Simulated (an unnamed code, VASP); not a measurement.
Two plane-wave programs on BaS

File INCAR:

```
  ALGO = Normal
  EDIFF = 1E-7
  ENCUT = 520
  GGA = PE
  ISIF = 2
  ISMEAR = -1
  LASPH = True
  LCHARG = False
  LREAL = False
  LWAVE = False
  NBANDS = 15
  NELM = 100
  PREC = Accurate
  SIGMA = 0.02
```

File KPOINTS:

```
k-points
0
Gamma
  6 6 6
```

File POSCAR:

```
BaS
1.0
    3.8998266999      0.0660684341      0.0660684341
    0.0660684341      3.8998266999      0.0660684341
    0.0660684341      0.0660684341      3.8998266999
Ba S
1 1
Direct
    0.0000000000      0.0000000000      0.0000000000
    0.5000000000      0.5000000000      0.5000000000
```

Input for the unnamed code:

```yaml
crystal:
  lattice:
    - [3.8998266999, 0.0660684341, 0.0660684341]
    - [0.0660684341, 3.8998266999, 0.0660684341]
    - [0.0660684341, 0.0660684341, 3.8998266999]
  atoms:
    - { symbol: Ba, position: [0.0, 0.0, 0.0] }
    - { symbol: S, position: [0.5, 0.5, 0.5] }
kpoints:
  mp_grid: { grid: [6, 6, 6] }
  band_path:
    path: [[0.0, 0.0, 0.0], [0.0, 0.5, 0.0], [0.5, 0.5, 0.0], [0.5, 0.5, 0.5]]
    npoints: 1
hamiltonian:
  xc: pbe
scf:
  occupations: { method: fermi_dirac, width: 0.02 }
  n_extra_bands: 4
output:
  forces: true
  stress: true
  eigenvalues: true
```

Change from the starting cell: shear_111 strain +5.2%.

Alike in both runs: task single point; functional PBE; k mesh 6 × 6 × 6; occupations fermi-dirac, width 0.02 eV; no spin polarisation.

```csv
,VASP,unnamed code
version,VASP 6.6.1,unnamed code
potentials or method,"VASP PAW PBE potentials, release 64 (Ba_sv, S)","plane waves, PAW"
plane-wave cutoff (eV),520,420
valence electrons in the cell,16,16
```

```tsv
	VASP	unnamed code	unnamed code less VASP
gap on the k mesh at the Fermi level (eV)	1.53	1.64	+0.114
pressure (GPa)	-0.9	-1.7	-0.76
traceless stress, the component that is largest in VASP (GPa)	-0.10	-0.05	+0.052
```

With one functional, cell and mesh, what is left measures potentials, basis and numerics.

Spin-orbit coupling is off throughout.

How long it took:

- unnamed code: 0.5 s of wall time on 4 threads (processor not recorded), started by `dft run input.yaml --threads 4 --pin off --max-ram 3686MiB --backend cpu --events-out ev --progress --plain --runs-dir out`.

Each time is that of a single run on a shared host, so it is rough. A run may also have computed things that aren't shown. The unnamed code was a development build.
